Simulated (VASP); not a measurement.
Write the native input for VASP 6.6.1 that does the following.

```
Task                   : single point
Functional             : PBEsol
Potentials or basis    : VASP PAW PBE potentials, release 64 (Tl_d)
Cutoff                 : 520 eV
k mesh                 : 9 × 9 × 18
Occupations            : gaussian, width 0.1 eV
Spin                   : no spin polarisation
Dipole correction      : no
Further INCAR settings : ALGO = Normal; EDIFF = 1e-06; NBANDS = 12
```

The structure of Tl lies in POSCAR:

```
Tl
1.0
    3.8417168293      0.0000000000      0.0000000000
    0.0000000000      3.8417168293      0.0000000000
   -1.9208584146      1.9208584146      1.9619094488
Tl
1
Direct
    0.0000000000      0.0000000000      0.0000000000
```

One way to write it, as run:

INCAR

```
ALGO = Normal
EDIFF = 1E-6
ENCUT = 520
GGA = PS
ISIF = 2
ISMEAR = 0
LASPH = True
LCHARG = False
LREAL = False
LWAVE = False
NBANDS = 12
NELM = 80
PREC = Accurate
SIGMA = 0.1
```

KPOINTS

```
k-points
0
Gamma
  9 9 18
```

Potentials or basis: VASP PAW PBE potentials, release 64 (Tl_d).

Run with:

```sh
$ cat potpaw_PBE.64/Tl_d/POTCAR > POTCAR
$ mpirun -np 1 vasp_std > vasp.out
```

Results of the run:

```yaml
Pressure: -0.4 GPa
Band_gap_on_the_k_mesh: zero (an odd number of electrons rules out a gap without spin polarisation)
```

Caveat: the PAW data sets were made with another functional, which shifts forces and pressure a little; spin-orbit coupling is left out, which moves the levels of the heavy elements.

Wall time 52 s on 1 thread of Oxide Virtual Turin-like Processor, on a shared host, peak memory 0.16 GiB.
